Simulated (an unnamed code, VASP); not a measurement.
One calculation of GaN, two programs

```
Ga N
1.0
     0.00000    2.52960    1.78842
     2.52960    0.00000    1.78842
     2.52960    2.52960    0.00000
Ga N
1 1
Cartesian
  0.0000 0.0000 0.0000
  3.7944 3.7944 2.6826
```

Alike in both runs: task single point; functional r2SCAN; k mesh 12 × 12 × 12; occupations gaussian, width 0.05 eV; no spin polarisation.

|  | VASP | unnamed code |
| --- | --- | --- |
| version | VASP 6.6.1 | unnamed code |
| potentials or method | VASP PAW PBE potentials, release 64 (Ga_d, N) | scalar-relativistic, plane waves, PAW |
| plane-wave cutoff (eV) | 520 | 500 |
| valence electrons in the cell | 18 | 18 |

The unnamed code gave:

- gap on the k mesh at the Fermi level (eV): 1.17
- least direct gap on the mesh (eV): 1.17
- pressure (GPa): -9.3
- traceless stress, the component that is largest in VASP (GPa): 18.58

Q: Which values does VASP return?

A: gap on the k mesh at the Fermi level (eV): 1.17; least direct gap on the mesh (eV): 1.17; pressure (GPa): -8.4; traceless stress, the component that is largest in VASP (GPa): 18.17.

VASP's potentials were made for PBE, not for r2SCAN. The functional is the same, so the differences come from potentials, cutoffs and numerics.

Cost of the runs:

|  | VASP | unnamed code |
| --- | --- | --- |
| wall time | not given | 6.8 s |
| run on | 1 core | 1 thread |
| processor | AMD EPYC 7R32 (Zen 2) | Intel Xeon Platinum 8488C (Sapphire Rapids) |
| launch command | `mpirun -np 1 vasp_std > vasp.out` | `dft run input.yaml --threads 1 --pin off --max-ram 2560MiB --backend cpu --events-out ev --progress --plain --runs-dir out` |

Each time is that of a single run on a host shared with other jobs, which can slow it. A run may also have computed things that aren't shown. The unnamed code was a development build.
